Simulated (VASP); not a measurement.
# Zr2Si4GePd (P4/mmm) in VASP: further runs, part 2 of 2

VASP 6.6.1. Earlier steps stand in the parts before.

**3. Single point, PBE**

This run uses another cell than the first one, of 16.59 Å³/atom.

Input file INCAR:

```
SYSTEM = Zr2Si4GePd
PREC = Accurate ; ENCUT = 500
EDIFF = 1E-6 ; ISMEAR = 0
SIGMA = 0.1 ; LREAL = .FALSE.
LASPH = .TRUE. ; NELM = 120
ALGO = Normal ; ISIF = 2
LWAVE = .FALSE. ; LCHARG = .TRUE.
GGA = PE ; LELF = .TRUE.
LVHAR = .TRUE. ; NBANDS = 42
GGA_COMPAT = .FALSE.
```

Input file KPOINTS:

```
Automatic mesh
0
G
  4 4 2
  0 0 0
```

Input file POSCAR:

```
Zr2Si4GePd
1.0
    3.8925225567      0.0000000000      0.0000000000
    0.0000000000      3.8925225567      0.0000000000
    0.0000000000      0.0000000000      8.7569687475
Zr Si Ge Pd
2 4 1 1
Direct
    0.5000000000      0.5000000000      0.5000000000
    0.0000000000      0.0000000000      0.0000000000
    0.0000000000      0.5000000000      0.7610414255
    0.5000000000      0.0000000000      0.7610414255
    0.0000000000      0.5000000000      0.2389585745
    0.5000000000      0.0000000000      0.2389585745
    0.0000000000      0.0000000000      0.5000000000
    0.5000000000      0.5000000000      0.0000000000
```

Potentials or basis: VASP PAW PBE potentials, release 64 (Zr_sv, Si, Ge_d, Pd).

The run is started by

```
> cat potpaw_PBE.64/Zr_sv/POTCAR potpaw_PBE.64/Si/POTCAR potpaw_PBE.64/Ge_d/POTCAR potpaw_PBE.64/Pd/POTCAR > POTCAR
> mpirun -np 1 vasp_std > vasp.out
```

OUTCAR:

```text
SYSTEM = Zr2Si4GePd
   PREC = Accurate
   ENCUT = 500
   EDIFF = 1E-6
   ISMEAR = 0
   LREAL = .FALSE.
   LASPH = .TRUE.
   NELM = 120
   ISIF = 2
   GGA = PE

 ion  position               nearest neighbor table
   1  0.500  0.500  0.500-   7 2.75   7 2.75   7 2.75   7 2.75   3 3.00   4 3.00   6 3.00   4 3.00
                             3 3.00   5 3.00   5 3.00   6 3.00
   2  0.000  0.000  0.000-   8 2.75   8 2.75   8 2.75   8 2.75   3 2.86   3 2.86   5 2.86   4 2.86
                             4 2.86   6 2.86   5 2.86   6 2.86
   3  0.000  0.500  0.761-   4 2.75   4 2.75   4 2.75   4 2.75   2 2.86   8 2.86   8 2.86   2 2.86
                             1 3.00   7 3.00   1 3.00   7 3.00
   4  0.500  0.000  0.761-   3 2.75   3 2.75   3 2.75   3 2.75   8 2.86   2 2.86   8 2.86   2 2.86
                             1 3.00   7 3.00   7 3.00   1 3.00
   5  0.000  0.500  0.239-   6 2.75   6 2.75   6 2.75   6 2.75   2 2.86   8 2.86   8 2.86   2 2.86
                             1 3.00   7 3.00   1 3.00   7 3.00
   6  0.500  0.000  0.239-   5 2.75   5 2.75   5 2.75   5 2.75   8 2.86   2 2.86   8 2.86   2 2.86
                             1 3.00   7 3.00   7 3.00   1 3.00
   7  0.000  0.000  0.500-   1 2.75   1 2.75   1 2.75   1 2.75   6 3.00   3 3.00   3 3.00   5 3.00
                             4 3.00   4 3.00   6 3.00   5 3.00
   8  0.500  0.500  0.000-   2 2.75   2 2.75   2 2.75   2 2.75   6 2.86   3 2.86   4 2.86   6 2.86
[... 730 lines left out ...]
     42      13.7808      0.00000

------------------------ aborting loop because EDIFF is reached ----------------------------------------

  FORCE on cell =-STRESS in cart. coord.  units (eV):
  Direction    XX          YY          ZZ          XY          YZ          ZX
  --------------------------------------------------------------------------------------
  -------------------------------------------------------------------------------------
  Total        0.1011650      0.1011650      0.3909807      0.0000000      0.0000000      0.0000000
  in kB        1.2215879      1.2215879      4.7211718      0.0000000      0.0000000      0.0000000
  external PRESSURE =       2.3881159 kB  Pullay stress =       0.0000000 kB

 VOLUME and BASIS-vectors are now :
 -----------------------------------------------------------------------------
  energy-cutoff  :      500.00
  volume of cell :      132.68
      direct lattice vectors                 reciprocal lattice vectors
     3.892522557  0.000000000  0.000000000     0.256902814  0.000000000  0.000000000
     0.000000000  3.892522557  0.000000000     0.000000000  0.256902814  0.000000000
     0.000000000  0.000000000  8.756968748     0.000000000  0.000000000  0.114194766

 POSITION                                       TOTAL-FORCE (eV/Angst)
 -----------------------------------------------------------------------------------
      1.94626      1.94626      4.37848        -0.000000     -0.000000     -0.000000
      0.00000      0.00000      0.00000        -0.000000     -0.000000     -0.000000
      0.00000      1.94626      6.66442        -0.000000      0.000000     -0.036424
      1.94626      0.00000      6.66442        -0.000000     -0.000000     -0.036424
      0.00000      1.94626      2.09255         0.000000     -0.000000      0.036424
      1.94626      0.00000      2.09255         0.000000     -0.000000      0.036424
      0.00000      0.00000      4.37848        -0.000000     -0.000000     -0.000000
      1.94626      1.94626      0.00000        -0.000000     -0.000000     -0.000000
 -----------------------------------------------------------------------------------
    total drift:                               -0.000000      0.000000      0.000000

  FREE ENERGIE OF THE ION-ELECTRON SYSTEM (eV)
  ---------------------------------------------------
  free  energy   TOTEN  =       -50.8184777448 eV

  energy  without entropy=      -50.7992962635  energy(sigma->0) =      -50.80888700
```

OSZICAR:

```text
N       E                     dE             d eps       ncg     rms          rms(c)
DAV:   1     0.577283430439E+03    0.57728E+03   -0.29258E+04  1268   0.220E+03
DAV:   2     0.316763465015E+02   -0.54561E+03   -0.51886E+03  1068   0.683E+02
DAV:   3    -0.469797247778E+02   -0.78656E+02   -0.75389E+02  1372   0.147E+02
DAV:   4    -0.522671237068E+02   -0.52874E+01   -0.52246E+01  1536   0.379E+01
DAV:   5    -0.524933233765E+02   -0.22620E+00   -0.22591E+00  1440   0.686E+00    0.226E+01
DAV:   6    -0.509421390462E+02    0.15512E+01   -0.50969E+00  1356   0.128E+01    0.963E+00
DAV:   7    -0.508539898194E+02    0.88149E-01   -0.92576E-01  1576   0.559E+00    0.332E+00
DAV:   8    -0.508434069699E+02    0.10583E-01   -0.40409E-01  1224   0.398E+00    0.158E+00
DAV:   9    -0.508190621975E+02    0.24345E-01   -0.73145E-02  1320   0.201E+00    0.452E-01
DAV:  10    -0.508186323920E+02    0.42981E-03   -0.18574E-02  1342   0.638E-01    0.288E-01
DAV:  11    -0.508184980936E+02    0.13430E-03   -0.20425E-03  1400   0.259E-01    0.131E-01
DAV:  12    -0.508184952669E+02    0.28267E-05   -0.70888E-04  1400   0.166E-01    0.480E-02
DAV:  13    -0.508184812745E+02    0.13992E-04   -0.76957E-05  1246   0.556E-02    0.148E-02
DAV:  14    -0.508184774351E+02    0.38395E-05   -0.21004E-05  1366   0.267E-02    0.662E-03
DAV:  15    -0.508184777448E+02   -0.30971E-06   -0.34678E-06   988   0.128E-02
   1 F= -.50818478E+02 E0= -.50808887E+02  d E =-.191815E-01
```

stdout:

```text
POSCAR found type information on POSCAR ZrSiGePd
 POSCAR found :  4 types and       8 ions
 scaLAPACK will be used
 LDA part: xc-table for (Slater+PW92), standard interpolation
 POSCAR, INCAR and KPOINTS ok, starting setup
 FFT: planning ... GRIDC
 FFT: planning ... GRID_SOFT
 FFT: planning ... GRID
 WAVECAR not read
 entering main loop
```

It took 43 s on 1 thread of Intel Xeon 8481C, shared host; peak memory 0.25 GiB.

What came out:

| Quantity | Value |
| --- | --- |
| Free energy | -50.8185 eV |
| Pressure | 0.2 GPa |
| Largest force | 0.036 eV/Å |
| Band gap on the k mesh | zero (bands 32 and 33 overlap by 1.13 eV) |

Forces on the atoms (eV/Å):
```
Zr   0.000  0.000  0.000
Zr   0.000  0.000  0.000
Si   0.000  0.000 -0.036
Si   0.000  0.000 -0.036
Si   0.000  0.000  0.036
Si   0.000  0.000  0.036
Ge   0.000  0.000  0.000
Pd   0.000  0.000  0.000
```

Caveat: the k points lie up to 0.40 Å⁻¹ apart, too coarse for converged energies and pressures of a metal.

**4. Relaxation of cell and atoms, PBE**

This run uses another cell than the first one, of 16.69 Å³/atom.

Input file INCAR:

```
SYSTEM = Zr2Si4GePd
PREC = Accurate
ENCUT = 500
EDIFF = 1E-7
ISMEAR = 0
SIGMA = 0.1
LREAL = .False.
LASPH = .True.
NELM = 120
ALGO = Normal
ISIF = 3
LWAVE = .False.
LCHARG = .False.
GGA = PE
IBRION = 2
NSW = 100
EDIFFG = -0.01
GGA_COMPAT = .False.
NELMIN = 4
```

Input file KPOINTS:

```
regular mesh
0
Gamma
  6 6 6
  0 0 0
```

Input file POSCAR:

```
Zr2Si4GePd
1.0
    4.8676046549      0.0000000000      0.0000000000
    0.0000000000      4.8676046549      0.0000000000
    0.0000000000      0.0000000000      5.6357395812
Zr Si Ge Pd
2 4 1 1
Direct
    0.5000000000      0.5000000000      0.5000000000
    0.0000000000      0.0000000000      0.5000000000
    0.0000000000      0.5000000000      0.2196099200
    0.5000000000      0.0000000000      0.2196099200
    0.0000000000      0.5000000000      0.7803900800
    0.5000000000      0.0000000000      0.7803900800
    0.5000000000      0.5000000000      0.0000000000
    0.0000000000      0.0000000000      0.0000000000
```

The run is started by

```
> cat potpaw_PBE.64/Zr_sv/POTCAR potpaw_PBE.64/Si/POTCAR potpaw_PBE.64/Ge_d/POTCAR potpaw_PBE.64/Pd/POTCAR > POTCAR
> mpirun -np 1 vasp_std > vasp.out
```

Run time: 13 min. Hardware: 1 thread of Oxide Virtual Turin-like, shared host; peak memory 0.32 GiB.

Results (log left out):

```yaml
Free_energy: -50.4549 eV
Relaxed_volume: 16.76 Å³/atom
Relaxed_cell: a = 4.885 Å, b = 4.885 Å, c = 5.620 Å, α = 90.00°, β = 90.00°, γ = 90.00°
Space_group_after_relaxing_to_0.1_Å: P4/mmm (No. 123)
Energy_gained_by_relaxing: 0.5 meV/atom
Ionic_steps: 5
Pressure_after_relaxing: 0.0 GPa
Largest_force_after_relaxing: 0.003 eV/Å
Band_gap_on_the_k_mesh: zero (bands 32 and 33 overlap by 0.76 eV)
```

Forces on the atoms (eV/Å):
```
Zr   0.000  0.000  0.000
Zr   0.000  0.000  0.000
Si   0.000  0.000 -0.003
Si   0.000  0.000 -0.003
Si   0.000  0.000  0.003
Si   0.000  0.000  0.003
Ge   0.000  0.000  0.000
Pd   0.000  0.000  0.000
```

Step by step:
```
step  energy change (eV)  largest force (eV/Å)  pressure (GPa)  volume (Å³)
   1              0.0000                0.1020            0.35       133.53
   2             -0.0033                0.0310           -0.16       134.23
   3             -0.0034                0.0229           -0.22       134.31
   4             -0.0035                0.0111            0.16       133.95
   5             -0.0036                0.0031            0.00       134.10
```

Final structure:
```
Zr Si Ge Pd
1.0
     4.88472    0.00000    0.00000
     0.00000    4.88472    0.00000
     0.00000    0.00000    5.62004
Zr Si Ge Pd
2 4 1 1
Cartesian
  2.4424 2.4424 2.8100
  0.0000 0.0000 2.8100
  0.0000 2.4424 1.2277
  2.4424 0.0000 1.2277
  0.0000 2.4424 4.3923
  2.4424 4.8847 4.3923
  2.4424 2.4424 0.0000
  0.0000 0.0000 0.0000
```

Levels at points of the mesh, in eV from the Fermi level:
```
           k point  band 29  band 30  band 31  band 32  band 33  band 34  band 35  band 36
(0.00, 0.00, 0.00)    -1.19    -0.89    -0.35    -0.35     0.71     1.12     1.12     1.60
(0.50, 0.00, 0.00)    -1.04    -0.72    -0.65     0.35     0.46     0.53     0.91     1.43
(0.50, 0.50, 0.00)    -1.83    -1.18    -0.57     0.05     2.10     2.10     2.54     2.54
(0.00, 0.00, 0.50)    -1.06    -0.81    -0.65    -0.65    -0.41     1.24     1.34     1.34
(0.50, 0.00, 0.50)    -1.55    -1.15    -0.31    -0.29    -0.23     0.11     1.96     2.12
(0.50, 0.50, 0.50)    -1.18    -0.27    -0.15    -0.07     1.00     1.00     1.46     2.27
```

**5. Relaxation of cell and atoms, PBE**

This run uses another cell than the first one, of 16.59 Å³/atom.

Input file INCAR:

```
SYSTEM = Zr2Si4GePd
PREC = Accurate ; ENCUT = 500
EDIFF = 1E-7 ; ISMEAR = 0
SIGMA = 0.1 ; LREAL = .False.
LASPH = .True. ; NELM = 120
ALGO = Normal ; ISIF = 3
LWAVE = .False. ; LCHARG = .False.
GGA = PE ; IBRION = 2
NSW = 100 ; EDIFFG = -0.01
GGA_COMPAT = .False. ; NELMIN = 4
```

Input file KPOINTS:

```
Automatic mesh
0
Gamma
  8 8 4
  0 0 0
```

Input file POSCAR:

```
Zr2Si4GePd
1.0
    3.8925225567      0.0000000000      0.0000000000
    0.0000000000      3.8925225567      0.0000000000
    0.0000000000      0.0000000000      8.7569687475
Zr Si Ge Pd
2 4 1 1
Direct
    0.5000000000      0.5000000000      0.5000000000
    0.0000000000      0.0000000000      0.0000000000
    0.0000000000      0.5000000000      0.7610414255
    0.5000000000      0.0000000000      0.7610414255
    0.0000000000      0.5000000000      0.2389585745
    0.5000000000      0.0000000000      0.2389585745
    0.0000000000      0.0000000000      0.5000000000
    0.5000000000      0.5000000000      0.0000000000
```

Potentials or basis: VASP PAW PBE potentials, release 64 (Zr_sv, Si, Ge_d, Pd).

The run is started by

```
> cat potpaw_PBE.64/Zr_sv/POTCAR potpaw_PBE.64/Si/POTCAR potpaw_PBE.64/Ge_d/POTCAR potpaw_PBE.64/Pd/POTCAR > POTCAR
> mpirun -np 1 vasp_std > vasp.out
```

OUTCAR:

```text
SYSTEM = Zr2Si4GePd
   PREC = Accurate
   ENCUT = 500
   EDIFF = 1E-7
   ISMEAR = 0
   LREAL = .False.
   LASPH = .True.
   NELM = 120
   ISIF = 3
   GGA = PE
   IBRION = 2
   NSW = 100
   EDIFFG = -0.01
   NELMIN = 4

 ion  position               nearest neighbor table
   1  0.500  0.500  0.500-   7 2.75   7 2.75   7 2.75   7 2.75   3 3.00   4 3.00   6 3.00   4 3.00
                             3 3.00   5 3.00   5 3.00   6 3.00
   2  0.000  0.000  0.000-   8 2.75   8 2.75   8 2.75   8 2.75   3 2.86   3 2.86   5 2.86   4 2.86
                             4 2.86   6 2.86   5 2.86   6 2.86
   3  0.000  0.500  0.761-   4 2.75   4 2.75   4 2.75   4 2.75   2 2.86   8 2.86   8 2.86   2 2.86
                             1 3.00   7 3.00   1 3.00   7 3.00
   4  0.500  0.000  0.761-   3 2.75   3 2.75   3 2.75   3 2.75   8 2.86   2 2.86   8 2.86   2 2.86
                             1 3.00   7 3.00   7 3.00   1 3.00
   5  0.000  0.500  0.239-   6 2.75   6 2.75   6 2.75   6 2.75   2 2.86   8 2.86   8 2.86   2 2.86
                             1 3.00   7 3.00   1 3.00   7 3.00
   6  0.500  0.000  0.239-   5 2.75   5 2.75   5 2.75   5 2.75   8 2.86   2 2.86   8 2.86   2 2.86
                             1 3.00   7 3.00   7 3.00   1 3.00
   7  0.000  0.000  0.500-   1 2.75   1 2.75   1 2.75   1 2.75   6 3.00   3 3.00   3 3.00   5 3.00
                             4 3.00   4 3.00   6 3.00   5 3.00
   8  0.500  0.500  0.000-   2 2.75   2 2.75   2 2.75   2 2.75   6 2.86   3 2.86   4 2.86   6 2.86
                             4 2.86   3 2.86   5 2.86   5 2.86

  LATTYP: Found a simple tetragonal cell.
 ALAT       =     3.8925225567
[... 203 lines left out ...]
  Total       -0.1204277     -0.1204277      0.4194390      0.0000000      0.0000000     -0.0000000
  in kB       -1.4541891     -1.4541891      5.0648113      0.0000000      0.0000000     -0.0000000
  external PRESSURE =       0.7188110 kB  Pullay stress =       0.0000000 kB
[... 155 lines left out ...]
--------------------------------------- Ionic step        5  -------------------------------------------

 number of electron      64.0000042 magnetization

 Free energy of the ion-electron system (eV)
  ---------------------------------------------------
  ext. energy  EPLUGINS =         0.00000000
  ---------------------------------------------------
  free energy    TOTEN  =       -50.73918264 eV

  energy without entropy =      -50.72161881  energy(sigma->0) =      -50.73040072

 E-fermi :   9.9142     XC(G=0): -11.5658

 val. band max:        9.9056029113   @ k =   0.3750   0.0000   0.5000
 cond. band min:       9.9219933648   @ k =   0.5000   0.0000   0.5000
 fundamental gap:      0.0163904535
 Fermi energy:         9.9142164298

 k-point     1 :       0.0000    0.0000    0.0000
  band No.  band energies     occupation
      1     -39.0549      2.00000
      2     -39.0365      2.00000
      3     -17.1767      2.00000
      4     -17.1767      2.00000
      5     -17.1410      2.00000
      6     -17.1410      2.00000
[... 973 lines left out ...]
     37      11.9223      0.00000
     38      11.9925      0.00000

 [... further k-points ...]

------------------------ aborting loop because EDIFF is reached ----------------------------------------

  FORCE on cell =-STRESS in cart. coord.  units (eV):
  Direction    XX          YY          ZZ          XY          YZ          ZX
  --------------------------------------------------------------------------------------
  -------------------------------------------------------------------------------------
  Total       -0.0013871     -0.0013871      0.0130157      0.0000000      0.0000000      0.0000000
  in kB       -0.0167373     -0.0167373      0.1570491      0.0000000      0.0000000      0.0000000
  external PRESSURE =       0.0411915 kB  Pullay stress =       0.0000000 kB
[... 23 lines left out ...]
  FREE ENERGIE OF THE ION-ELECTRON SYSTEM (eV)
  ---------------------------------------------------
  free  energy   TOTEN  =       -50.7391826417 eV

  energy  without entropy=      -50.7216188061  energy(sigma->0) =      -50.73040072

 reached required accuracy - stopping structural energy minimisation
```

OSZICAR:

```text
N       E                     dE             d eps       ncg     rms          rms(c)
DAV:   1     0.590915429422E+03    0.59092E+03   -0.29711E+04  4270   0.251E+03
DAV:   2     0.301196892550E+02   -0.56080E+03   -0.54380E+03  3664   0.741E+02
DAV:   3    -0.469174124306E+02   -0.77037E+02   -0.74593E+02  4730   0.155E+02
DAV:   4    -0.521215712902E+02   -0.52042E+01   -0.51141E+01  5136   0.395E+01
[... 56 lines left out ...]
DAV:   6    -0.507391876589E+02    0.50977E-05   -0.21322E-05  5678   0.269E-02    0.134E-02
DAV:   7    -0.507391837823E+02    0.38766E-05   -0.14306E-05  6054   0.200E-02    0.663E-03
DAV:   8    -0.507391830996E+02    0.68272E-06   -0.10319E-06  4318   0.562E-03    0.273E-03
DAV:   9    -0.507391827138E+02    0.38578E-06   -0.14923E-07  2590   0.293E-03    0.442E-04
DAV:  10    -0.507391826417E+02    0.72122E-07   -0.47846E-08  2286   0.198E-03
   5 F= -.50739183E+02 E0= -.50730401E+02  d E =-.207593E-03
```

It took 11 min on 1 thread of Oxide Virtual Turin-like, shared host; peak memory 0.34 GiB.

What came out:

| Item | Value |
| --- | --- |
| Free energy | -50.7392 eV |
| Relaxed volume | 16.60 Å³/atom |
| Relaxed cell | a = 3.882 Å, b = 3.882 Å, c = 8.812 Å, α = 90.00°, β = 90.00°, γ = 90.00° |
| Space group after relaxing (to 0.1 Å) | P4/mmm (No. 123) |
| Energy gained by relaxing | 0.3 meV/atom |
| Ionic steps | 5 |
| Pressure after relaxing | 0.0 GPa |
| Largest force after relaxing | 0.004 eV/Å |
| Band gap on the k mesh | zero (bands 32 and 33 overlap by 1.16 eV) |

Forces on the atoms (eV/Å):
```
Zr   0.000  0.000  0.000
Zr   0.000  0.000  0.000
Si   0.000  0.000  0.004
Si   0.000  0.000  0.004
Si   0.000  0.000 -0.004
Si   0.000  0.000 -0.004
Ge   0.000  0.000  0.000
Pd   0.000  0.000  0.000
```

Step by step:
```tsv
step	energy change (eV)	largest force (eV/Å)	pressure (GPa)	volume (Å³)
1	0.0000	0.0541	0.07	132.68
2	-0.0014	0.0310	-0.05	132.83
3	-0.0022	0.0014	-0.22	133.03
4	-0.0022	0.0058	0.25	132.52
5	-0.0024	0.0035	0.00	132.78
```

Final structure:
```cif
data_structure
_symmetry_space_group_name_H-M 'P 1'
_symmetry_Int_Tables_number 1
_cell_length_a 3.8819
_cell_length_b 3.8819
_cell_length_c 8.8118
_cell_angle_alpha 90.000
_cell_angle_beta 90.000
_cell_angle_gamma 90.000
_cell_volume 132.78
loop_
_atom_site_label
_atom_site_type_symbol
_atom_site_fract_x
_atom_site_fract_y
_atom_site_fract_z
_atom_site_occupancy
Zr1 Zr 0.50000 0.50000 0.50000 1
Zr2 Zr 0.00000 0.00000 0.00000 1
Si1 Si 0.00000 0.50000 0.76026 1
Si2 Si 0.50000 0.00000 0.76026 1
Si3 Si 0.00000 0.50000 0.23974 1
Si4 Si 0.50000 0.00000 0.23974 1
Ge1 Ge 0.00000 0.00000 0.50000 1
Pd1 Pd 0.50000 0.50000 0.00000 1
```

Levels at points of the mesh, in eV from the Fermi level:
| k point | band 30 | band 31 | band 32 | band 33 | band 34 | band 35 |
| --- | --- | --- | --- | --- | --- | --- |
| (0.00, 0.00, 0.00) | -1.08 | -0.14 | 0.65 | 0.65 | 0.73 | 0.73 |
| (0.50, 0.00, 0.00) | -1.27 | -1.04 | -0.67 | -0.51 | 0.86 | 0.95 |
| (0.50, 0.50, 0.00) | -1.40 | -0.55 | -0.55 | 0.80 | 1.49 | 1.49 |
| (0.00, 0.00, 0.50) | -0.83 | -0.73 | 0.52 | 0.52 | 0.96 | 1.22 |
| (0.50, 0.00, 0.50) | -1.48 | -1.06 | 0.01 | 0.29 | 0.50 | 0.84 |
| (0.50, 0.50, 0.50) | -1.19 | -1.19 | -0.38 | -0.36 | 1.51 | 1.82 |

**6. Summary**

```csv
task,cell,k mesh,smearing,gap on the mesh (eV),pressure (GPa),relaxed volume (Å³/atom),largest force (eV/Å)
single point,"a = 3.531, b = 3.531, c = 11.659 Å, 8 atoms, atomic positions A",5 × 5 × 2,gaussian 0.2 eV,none,-0.1,-,0.01
single point,"a = 3.893, b = 3.893, c = 8.757 Å, 8 atoms, atomic positions B",4 × 4 × 2,gaussian 0.1 eV,none,0.2,-,0.04
relaxation of cell and atoms,"relaxed from a = 4.868, b = 4.868, c = 5.636 Å, 8 atoms, atomic positions C",6 × 6 × 6,gaussian 0.1 eV,none,0.0,16.76,-
relaxation of cell and atoms,"relaxed from a = 3.893, b = 3.893, c = 8.757 Å, 8 atoms, atomic positions B",8 × 8 × 4,gaussian 0.1 eV,none,0.0,16.60,-
```

Alike in all rows: level PBE; potentials or basis VASP PAW PBE potentials, release 64 (Zr_sv, Si, Ge_d, Pd); no spin polarisation; cutoff (eV) 500.

Caveats: some runs use coarse meshes.

Total energies depend on the potentials used, so only differences within one code and one set of settings carry meaning.

The gap in the log of VASP goes by the Fermi energy; the results here count the filled bands.